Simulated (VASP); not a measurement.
# Ga2O5 (cubic X2O5 type) (Pn-3m) in VASP: a series of runs, part 2 of 2

VASP 6.6.1. Earlier steps stand in the parts before.

### 3 Single point, PBE

This run uses another cell than the first one, of 9.69 Å³/atom.

INCAR

```
PREC = Accurate
ENCUT = 520
EDIFF = 1E-7
ISMEAR = -1
SIGMA = 0.06122561905347299
LREAL = F
LASPH = T
NELM = 100
ALGO = Normal
ISIF = 2
LWAVE = F
LCHARG = F
GGA = PE
NBANDS = 69
```

KPOINTS

```
regular mesh
0
Gamma
  11 11 11
```

POSCAR

```
Ga2O5
1.0
    5.1384961058      0.0000000000      0.0000000000
    0.0000000000      5.1384961058      0.0000000000
    0.0000000000      0.0000000000      5.1384961058
Ga O
4 10
Direct
    0.0000000000      0.0000000000      0.0000000000
    0.5000000000      0.5000000000      0.0000000000
    0.5000000000      0.0000000000      0.5000000000
    0.0000000000      0.5000000000      0.5000000000
    0.5000000000      0.0000000000      0.0000000000
    0.0000000000      0.5000000000      0.0000000000
    0.0000000000      0.0000000000      0.5000000000
    0.5000000000      0.5000000000      0.5000000000
    0.7500000000      0.7500000000      0.2500000000
    0.7500000000      0.2500000000      0.7500000000
    0.2500000000      0.7500000000      0.7500000000
    0.7500000000      0.2500000000      0.2500000000
    0.2500000000      0.7500000000      0.2500000000
    0.2500000000      0.2500000000      0.7500000000
```

Potentials or basis: VASP PAW PBE potentials, release 64 (Ga_d, O).

Started as:

```console
> cat potpaw_PBE.64/Ga_d/POTCAR potpaw_PBE.64/O/POTCAR > POTCAR
> mpirun -np 1 vasp_std > vasp.out
```

OUTCAR:

```text
PREC = Accurate
   ENCUT = 520
   EDIFF = 1E-7
   ISMEAR = -1
   LREAL = F
   LASPH = T
   NELM = 100
   ISIF = 2
   GGA = PE

 ion  position               nearest neighbor table
   1  0.000  0.000  0.000-   9 2.23  10 2.23  11 2.23  12 2.23  13 2.23  14 2.23
   2  0.500  0.500  0.000-   9 2.23  10 2.23  11 2.23  12 2.23  13 2.23  14 2.23
   3  0.500  0.000  0.500-   9 2.23  10 2.23  11 2.23  12 2.23  13 2.23  14 2.23
   4  0.000  0.500  0.500-   9 2.23  10 2.23  11 2.23  12 2.23  13 2.23  14 2.23
   5  0.500  0.000  0.000-
   6  0.000  0.500  0.000-
   7  0.000  0.000  0.500-
   8  0.500  0.500  0.500-
   9  0.750  0.750  0.250-   1 2.23   2 2.23   3 2.23   4 2.23
  10  0.750  0.250  0.750-   1 2.23   2 2.23   3 2.23   4 2.23
  11  0.250  0.750  0.750-   1 2.23   2 2.23   3 2.23   4 2.23
  12  0.750  0.250  0.250-   1 2.23   2 2.23   3 2.23   4 2.23
  13  0.250  0.750  0.250-   1 2.23   2 2.23   3 2.23   4 2.23
  14  0.250  0.250  0.750-   1 2.23   2 2.23   3 2.23   4 2.23

  LATTYP: Found a simple cubic cell.
 ALAT       =     5.1384961058

  Lattice vectors:

 A1 = (   5.1384961058,   0.0000000000,   0.0000000000)
 A2 = (   0.0000000000,   5.1384961058,   0.0000000000)
 A3 = (   0.0000000000,   0.0000000000,   5.1384961058)

Analysis of symmetry for initial positions (statically):
=====================================================================
 Subroutine PRICEL returns:
 Original cell was already a primitive cell.

 Routine SETGRP: Setting up the symmetry group for a
 simple cubic supercell.

 Subroutine GETGRP returns: Found 48 space group operations
 (whereof 12 operations were pure point group operations)
 out of a pool of 48 trial point group operations.

The static configuration has the point symmetry D_3d.
 The point group associated with its full space group is O_h .

Analysis of symmetry for dynamics (positions and initial velocities):
=====================================================================
 Subroutine PRICEL returns:
 Original cell was already a primitive cell.

 Routine SETGRP: Setting up the symmetry group for a
 simple cubic supercell.

 Subroutine GETGRP returns: Found 48 space group operations
 (whereof 12 operations were pure point group operations)
 out of a pool of 48 trial point group operations.

The dynamic configuration has the point symmetry D_3d.
 The point group associated with its full space group is O_h .

 Subroutine INISYM returns: Found 48 space group operations
 (whereof 12 operations are pure point group operations),
 and found     1 'primitive' translations

----------------------------------------------------------------------------------------

                                     Primitive cell

  volume of cell :     135.6776

  direct lattice vectors                    reciprocal lattice vectors
     5.138496106  0.000000000  0.000000000     0.194609469  0.000000000  0.000000000
     0.000000000  5.138496106  0.000000000     0.000000000  0.194609469  0.000000000
     0.000000000  0.000000000  5.138496106     0.000000000  0.000000000  0.194609469

[... 90 lines left out ...]
   number of dos      NEDOS =    301   number of ions     NIONS =     14
   total plane-waves  NPLWV =  64000
   dimension x,y,z NGX =    40 NGY =   40 NGZ =   40
   dimension x,y,z NGXF=    80 NGYF=   80 NGZF=   80
   ions per type =               4  10
   NGX,Y,Z   is equivalent  to a cutoff of  12.94, 12.94, 12.94 a.u.
   NGXF,Y,Z  is equivalent  to a cutoff of  25.88, 25.88, 25.88 a.u.
 SYSTEM =  unknown system
   PREC   = accura    normal or accurate (medium, high low for compatibility)
   ISTART =      0    job   : 0-new  1-cont  2-samecut
   ICHARG =      2    charge: 1-file 2-atom 10-const
   ISPIN  =      1    spin polarized calculation?
   LNONCOLLINEAR =      F non collinear calculations
   LSORBIT =      F    spin-orbit coupling
   LASPH  =      T    aspherical Exc in radial PAW
   ENCUT  =  520.0 eV  38.22 Ry    6.18 a.u.   9.55  9.55  9.55*2*pi/ulx,y,z
   NELM   =    100;   NELMIN=  2; NELMDL= -5     # of ELM steps
   EDIFF  = 0.1E-06   stopping-criterion for ELM
   LREAL  =      F    real-space projection
   EDIFFG = 0.1E-05   stopping-criterion for IOM
   NSW    =      0    number of steps for IOM
   IBRION =     -1    ionic relax: 0-MD 1-quasi-New 2-CG
   NFREE  =      0    steps in history (QN), initial steepest desc. (CG)
   ISIF   =      2    stress and relaxation
   ISYM   =      2    0-nonsym 1-usesym 2-fastsym
   POTIM  = 0.5000    time-step for ionic-motion
   TEBEG  =    0.0;   TEEND  =   0.0 temperature during run
   PSTRESS=    0.0 pullay stress
   NELECT =     112.0000    total number of electrons
   NUPDOWN=      -1.0000    fix difference up-down
   EMIN   =  10.00;   EMAX   =-10.00  energy-range for DOS
   EFERMI =   0.00;   METHOD = LEGACY
   ISMEAR =    -1;   SIGMA  =   0.06  broadening in eV -4-tet -1-fermi 0-gaus
   EFERMI_NEDOS =   21; number of points for ismear=-14 and -15
   IALGO  =     38    algorithm
   IMIX   =      4    mixing-type and parameters
     AMIX     =   0.40;   BMIX     =  1.00
     AMIX_MAG =   1.60;   BMIX_MAG =  1.00
  volume/ion in A,a.u.               =       9.69        65.40
  Fermi-wavevector in a.u.,A,eV,Ry     =   1.535718  2.902086 32.088385  2.358430
  Thomas-Fermi vector in A             =   2.642467
   LORBIT       =      0    0 simple, 1 ext, 2 COOP (PROOUT), +10 PAW based schemes
   GGA     = PE    functional components
   LHFCALC =     F    Hartree Fock is set to
   AEXX    =    0.0000 exact exchange contribution
   IVDW    =     0    specifies the selected vdW correction
   LEPSILON=     F    determine dielectric tensor
   LRPA    =     F    only Hartree local field effects (RPA)
 non-spin polarized calculation
  energy-cutoff  :      520.00
  volume of cell :      135.68
 maximum number of plane-waves:      3743
 NGX is ok and might be reduce to    40

 number of electron     112.0000063 magnetization

 Free energy of the ion-electron system (eV)
  ---------------------------------------------------
  ext. energy  EPLUGINS =         0.00000000
  ---------------------------------------------------
  free energy    TOTEN  =       -56.86191908 eV

  energy without entropy =      -56.64844912  energy(sigma->0) =      -56.75518410

 E-fermi :   4.7127     XC(G=0): -12.0215

 val. band max:        4.7125891276   @ k =   0.1818   0.0909   0.0909
 cond. band min:       4.7137354157   @ k =   0.3636   0.3636   0.3636
 fundamental gap:      0.0011462881
 Fermi energy:         4.7127062914

 k-point     1 :       0.0000    0.0000    0.0000
  band No.  band energies     occupation
      1     -15.6010      2.00000
      2     -13.4965      2.00000
      3     -13.4965      2.00000
      4     -12.7498      2.00000
      5     -12.7498      2.00000
      6     -12.6662      2.00000
[... 1693 lines left out ...]
     67      12.8117      0.00000
     68      12.8637      0.00000

 [... further k-points ...]

 [bands above 68 left out]

------------------------ aborting loop because EDIFF is reached ----------------------------------------

  FORCE on cell =-STRESS in cart. coord.  units (eV):
  Direction    XX          YY          ZZ          XY          YZ          ZX
  --------------------------------------------------------------------------------------
  -------------------------------------------------------------------------------------
  Total        0.1897443      0.1897443      0.1897443      0.0000000      0.0000000     -0.0000000
  in kB        2.2406356      2.2406356      2.2406356      0.0000000      0.0000000     -0.0000000
  external PRESSURE =       2.2406356 kB  Pullay stress =       0.0000000 kB

 VOLUME and BASIS-vectors are now :
 -----------------------------------------------------------------------------
  energy-cutoff  :      520.00
  volume of cell :      135.68
      direct lattice vectors                 reciprocal lattice vectors
     5.138496106  0.000000000  0.000000000     0.194609469  0.000000000  0.000000000
     0.000000000  5.138496106  0.000000000     0.000000000  0.194609469  0.000000000
     0.000000000  0.000000000  5.138496106     0.000000000  0.000000000  0.194609469

 POSITION                                       TOTAL-FORCE (eV/Angst)
 -----------------------------------------------------------------------------------
      0.00000      0.00000      0.00000        -0.000000      0.000000      0.000000
      2.56925      2.56925      0.00000        -0.000000      0.000000      0.000000
      2.56925      0.00000      2.56925        -0.000000      0.000000      0.000000
      0.00000      2.56925      2.56925        -0.000000      0.000000      0.000000
      2.56925      0.00000      0.00000        -0.000000      0.000000      0.000000
      0.00000      2.56925      0.00000        -0.000000      0.000000      0.000000
      0.00000      0.00000      2.56925        -0.000000      0.000000      0.000000
      2.56925      2.56925      2.56925        -0.000000      0.000000      0.000000
      3.85387      3.85387      1.28462        -0.000000     -0.000000      0.000000
      3.85387      1.28462      3.85387         0.000000      0.000000      0.000000
      1.28462      3.85387      3.85387         0.000000      0.000000     -0.000000
      3.85387      1.28462      1.28462        -0.000000      0.000000      0.000000
      1.28462      3.85387      1.28462        -0.000000     -0.000000     -0.000000
      1.28462      1.28462      3.85387        -0.000000     -0.000000     -0.000000
 -----------------------------------------------------------------------------------
    total drift:                               -0.000000      0.000000     -0.000000

  FREE ENERGIE OF THE ION-ELECTRON SYSTEM (eV)
  ---------------------------------------------------
  free  energy   TOTEN  =       -56.8619190831 eV

  energy  without entropy=      -56.6484491174  energy(sigma->0) =      -56.75518410
```

Run time: 14 min. Hardware: 1 thread of Intel Xeon 8481C, shared host; peak memory 0.49 GiB.

What came out:

```yaml
Free_energy: -56.8619 eV
Pressure: 0.2 GPa
Band_gap_on_the_k_mesh: zero (bands 56 and 57 overlap by 0.42 eV)
```

### 4 Single point, PBE

This run uses another cell than the first one, of 10.27 Å³/atom.

INCAR

```
SYSTEM = Ga2O5
ALGO = Normal ; EDIFF = 1E-6
ENCUT = 520 ; GGA = PE
ISIF = 2 ; ISMEAR = -1
KPAR = 4 ; LASPH = .TRUE.
LCHARG = .FALSE. ; LREAL = .FALSE.
LWAVE = .FALSE. ; NBANDS = 69
NELM = 60 ; PREC = Accurate
SIGMA = 0.06122561905347299
```

KPOINTS

```
k-points
0
G
  21 21 21
  0 0 0
```

POSCAR: that of step 3 with these lines changed.

```diff
@@ -2,5 +2,5 @@
 1.0
-    5.1384961058      0.0000000000      0.0000000000
-    0.0000000000      5.1384961058      0.0000000000
-    0.0000000000      0.0000000000      5.1384961058
+    5.2392765174      0.0000000000      0.0000000000
+    0.0000000000      5.2392765174      0.0000000000
+    0.0000000000      0.0000000000      5.2392765174
 Ga O
```

Potentials or basis: VASP PAW PBE potentials, release 64 (Ga_d, O).

Started as:

```console
> cat potpaw_PBE.64/Ga_d/POTCAR potpaw_PBE.64/O/POTCAR > POTCAR
> mpirun -np 4 vasp_std > vasp.out
```

OUTCAR:

```text
SYSTEM = Ga2O5
   EDIFF = 1E-6
   ENCUT = 520
   GGA = PE
   ISIF = 2
   ISMEAR = -1
   LASPH = .TRUE.
   LREAL = .FALSE.
   NELM = 60
   PREC = Accurate

 ion  position               nearest neighbor table
   1  0.000  0.000  0.000-   9 2.27  10 2.27  11 2.27  12 2.27  13 2.27  14 2.27
   2  0.500  0.500  0.000-   9 2.27  10 2.27  11 2.27  12 2.27  13 2.27  14 2.27
   3  0.500  0.000  0.500-   9 2.27  10 2.27  11 2.27  12 2.27  13 2.27  14 2.27
   4  0.000  0.500  0.500-   9 2.27  10 2.27  11 2.27  12 2.27  13 2.27  14 2.27
   5  0.500  0.000  0.000-
   6  0.000  0.500  0.000-
   7  0.000  0.000  0.500-
   8  0.500  0.500  0.500-
   9  0.750  0.750  0.250-   1 2.27   2 2.27   3 2.27   4 2.27
  10  0.750  0.250  0.750-   1 2.27   2 2.27   3 2.27   4 2.27
  11  0.250  0.750  0.750-   1 2.27   2 2.27   3 2.27   4 2.27
  12  0.750  0.250  0.250-   1 2.27   2 2.27   3 2.27   4 2.27
  13  0.250  0.750  0.250-   1 2.27   2 2.27   3 2.27   4 2.27
[... 1922 lines left out ...]
 [... further k-points ...]

 [bands above 68 left out]

------------------------ aborting loop because EDIFF is reached ----------------------------------------

  FORCE on cell =-STRESS in cart. coord.  units (eV):
  Direction    XX          YY          ZZ          XY          YZ          ZX
  --------------------------------------------------------------------------------------
  -------------------------------------------------------------------------------------
  Total       -6.6606381     -6.6606381     -6.6606381     -0.0000000      0.0000000      0.0000000
  in kB      -74.2014620    -74.2014620    -74.2014620     -0.0000000      0.0000000      0.0000000
  external PRESSURE =     -74.2014620 kB  Pullay stress =       0.0000000 kB

 VOLUME and BASIS-vectors are now :
 -----------------------------------------------------------------------------
  energy-cutoff  :      520.00
  volume of cell :      143.82
      direct lattice vectors                 reciprocal lattice vectors
     5.239276517  0.000000000  0.000000000     0.190866047  0.000000000  0.000000000
     0.000000000  5.239276517  0.000000000     0.000000000  0.190866047  0.000000000
     0.000000000  0.000000000  5.239276517     0.000000000  0.000000000  0.190866047

 POSITION                                       TOTAL-FORCE (eV/Angst)
 -----------------------------------------------------------------------------------
      0.00000      0.00000      0.00000        -0.000000     -0.000000      0.000000
      2.61964      2.61964      0.00000        -0.000000     -0.000000      0.000000
      2.61964      0.00000      2.61964        -0.000000     -0.000000      0.000000
      0.00000      2.61964      2.61964        -0.000000     -0.000000      0.000000
      2.61964      0.00000      0.00000        -0.000000     -0.000000      0.000000
      0.00000      2.61964      0.00000        -0.000000     -0.000000      0.000000
      0.00000      0.00000      2.61964        -0.000000     -0.000000      0.000000
      2.61964      2.61964      2.61964        -0.000000     -0.000000      0.000000
      3.92946      3.92946      1.30982         0.000000     -0.000000     -0.000000
      3.92946      1.30982      3.92946        -0.000000     -0.000000      0.000000
      1.30982      3.92946      3.92946        -0.000000      0.000000     -0.000000
      3.92946      1.30982      1.30982         0.000000      0.000000     -0.000000
      1.30982      3.92946      1.30982         0.000000      0.000000     -0.000000
      1.30982      1.30982      3.92946         0.000000      0.000000     -0.000000
 -----------------------------------------------------------------------------------
    total drift:                               -0.000000      0.000000     -0.000000

  FREE ENERGIE OF THE ION-ELECTRON SYSTEM (eV)
  ---------------------------------------------------
  free  energy   TOTEN  =       -56.6824682614 eV

  energy  without entropy=      -56.4530991430  energy(sigma->0) =      -56.56778370
```

OSZICAR:

```text
N       E                     dE             d eps       ncg     rms          rms(c)
DAV:   1     0.163651040447E+04    0.16365E+04   -0.49969E+04 48606   0.275E+03
DAV:   2     0.303826268241E+03   -0.13327E+04   -0.12529E+04 41132   0.805E+02
DAV:   3    -0.295333327551E+02   -0.33336E+03   -0.31138E+03 47703   0.265E+02
DAV:   4    -0.623271409825E+02   -0.32794E+02   -0.30645E+02 44852   0.850E+01
DAV:   5    -0.641721894017E+02   -0.18450E+01   -0.18150E+01 54385   0.202E+01    0.150E+01
DAV:   6    -0.576553889880E+02    0.65168E+01   -0.25612E+01 66448   0.367E+01    0.884E+00
DAV:   7    -0.575198486300E+02    0.13554E+00   -0.56237E+00 50644   0.139E+01    0.735E+00
DAV:   8    -0.567443435141E+02    0.77551E+00   -0.95665E-01 51234   0.658E+00    0.219E+00
DAV:   9    -0.567087078259E+02    0.35636E-01   -0.54345E-01 47901   0.384E+00    0.165E+00
DAV:  10    -0.566814129305E+02    0.27295E-01   -0.60080E-02 44810   0.171E+00    0.407E-01
DAV:  11    -0.566825756389E+02   -0.11627E-02   -0.14812E-02 46463   0.541E-01    0.121E-01
DAV:  12    -0.566825347046E+02    0.40934E-04   -0.12636E-03 53535   0.198E-01    0.980E-02
DAV:  13    -0.566824711523E+02    0.63552E-04   -0.21942E-04 45872   0.854E-02    0.286E-02
DAV:  14    -0.566824709376E+02    0.21467E-06   -0.40172E-05 50740   0.312E-02    0.115E-02
DAV:  15    -0.566824687878E+02    0.21498E-05   -0.46645E-06 40839   0.144E-02    0.351E-03
DAV:  16    -0.566824682614E+02    0.52639E-06   -0.11243E-06 23972   0.572E-03
   1 F= -.56682468E+02 E0= -.56567784E+02  d E =-.229369E+00
```

Wall time 6.6 min (4 MPI ranks of Intel Xeon 6975P-C (Granite Rapids), shared host); peak memory 1.7 GiB.

Results:

- Free energy: -56.6825 eV
- Pressure: -7.4 GPa
- Band gap on the k mesh: zero (bands 56 and 57 overlap by 0.43 eV)

Caveat: the cell stands under tension.

### 5 The runs side by side

```tsv
cell	k mesh	gap on the mesh (eV)	pressure (GPa)
a = 5.206 Å, 14 atoms	11 × 11 × 11	none	-5.2
a = 5.138 Å, 14 atoms	11 × 11 × 11	none	0.2
a = 5.239 Å, 14 atoms	21 × 21 × 21	none	-7.4
```

Alike in all rows: task single point; level PBE; potentials or basis VASP PAW PBE potentials, release 64 (Ga_d, O); no spin polarisation; cutoff (eV) 520; smearing fermi-dirac 0.0612256 eV.

Caveats: the cell stands under tension (at least some runs).

Total energies depend on the potentials used, so only differences within one code and one set of settings carry meaning.
